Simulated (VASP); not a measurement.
A run of VASP 6.6.1:

File POSCAR:

```
Ir
1.0
    2.7099561806      0.0000000028      0.0000000000
   -1.3549780928      2.3468908942      0.0000000000
    0.0000000000      0.0000000000      4.3959304961
Ir
2
Direct
    0.6666666667      0.3333333333      0.7500000000
    0.3333333333      0.6666666667      0.2500000000
```

The input INCAR.step1:

```
SYSTEM = Ir
  PREC = Accurate
  ENCUT = 520
  ISMEAR = 1
  SIGMA = 0.1
  LREAL = .False.
  LASPH = .True.
  NELM = 100
  NBANDS = 16
  GGA = PE
  ALGO = Normal
  EDIFF = 1E-4
  LWAVE = .True.
  LCHARG = .False.
```

File INCAR.step2:

```
SYSTEM = Ir
  PREC = Accurate
  ENCUT = 520
  EDIFF = 1E-7
  ISMEAR = 1
  SIGMA = 0.1
  LREAL = .False.
  LASPH = .True.
  NELM = 100
  ALGO = Normal
  ISIF = 2
  LWAVE = .False.
  LCHARG = .False.
  METAGGA = R2SCAN
  LMIXTAU = .True.
  NBANDS = 16
  ISTART = 1
```

Contents of KPOINTS:

```
Automatic mesh
0
Gamma
  14 14 8
  0 0 0
```

Potentials or basis: VASP PAW PBE potentials, release 64 (Ir).

Launch:

```sh
$ cat potpaw_PBE.64/Ir/POTCAR > POTCAR
$ cp INCAR.step1 INCAR
$ mpirun -np 1 vasp_std > vasp.out
$ cp INCAR.step2 INCAR
$ mpirun -np 1 vasp_std > vasp.out
```

Hardware: 1 thread of AMD EPYC 7R13 Processor (Zen 3) (shared host).

Question: Estimate the wall time of this run.

Answer: It took 3.3 min on 1 thread of AMD EPYC 7R13 Processor (Zen 3) (shared host), peak memory 0.15 GiB. Counts: k points 120.
